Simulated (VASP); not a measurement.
# TiTe: relaxation of cell and atoms with RPBE

TiTe:

```
Ti Te
1.0
     0.00000    3.05007    3.05007
     3.05007    0.00000    3.05007
     3.05007    3.05007    0.00000
Ti Te
1 1
Cartesian
  3.0501 3.0501 3.0501
  0.0000 0.0000 0.0000
```

```yaml
Program: VASP 6.6.1
Task: relaxation of cell and atoms
Functional: RPBE
Potentials_or_basis: VASP PAW PBE potentials, release 64 (Ti_sv, Te)
Cutoff: 600 eV
k_mesh: 8 × 8 × 8
Occupations: fermi-dirac, width 0.05 eV
Spin: no spin polarisation
Dipole_correction: no
Further_INCAR_settings: ALGO = Normal; EDIFF = 1e-07; IBRION = 2; EDIFFG = -0.01; NSW = 60; ISIF = 3
```

The relaxed volume is 23.22 Å³/atom. The relaxed cell is a = 4.034 Å, b = 4.034 Å, c = 4.034 Å, α = 60.00°, β = 60.00°, γ = 60.00°. The space group after relaxing (to 0.05 Å) is Fm-3m (No. 225), the energy gained by relaxing is 176.0 meV/atom and the ionic steps are 3. The pressure after relaxing is 0.0 GPa.

Step by step:
| step | energy change (eV) | largest force (eV/Å) | pressure (GPa) | volume (Å³) |
| --- | --- | --- | --- | --- |
| 1 | 0.0000 | 0.0000 | -9.06 | 56.75 |
| 2 | -0.3340 | 0.0000 | 3.30 | 44.56 |
| 3 | -0.3520 | 0.0000 | 0.01 | 46.43 |

Final structure:
```
Ti Te
1.0
     0.00000    2.85273    2.85273
     2.85273    0.00000    2.85273
     2.85273    2.85273    0.00000
Ti Te
1 1
Cartesian
  2.8527 2.8527 2.8527
  0.0000 0.0000 0.0000
```

Levels at points of the mesh, in eV from the Fermi level:
```tsv
k point	band 7	band 8	band 9	band 10	band 11	band 12
(0.00, 0.00, 0.00)	-1.41	-1.41	-0.73	-0.73	-0.73	-0.47
(0.50, 0.00, 0.00)	-3.74	-3.74	0.34	0.34	0.58	2.25
(0.50, 0.50, 0.00)	-3.31	-3.31	-1.93	0.02	0.68	0.68
```

Wall time 92 s on 1 thread of Intel Xeon 6975P-C, with other jobs on the host, peak memory 0.23 GiB.

Caveat: the volume moved by over 15 % at a fixed basis, so the end points are rough; the bands computed are all filled at some k points, so no gap is given; the PAW data sets were made with another functional, which shifts forces and pressure a little; spin-orbit coupling is left out, which moves the levels of the heavy elements.
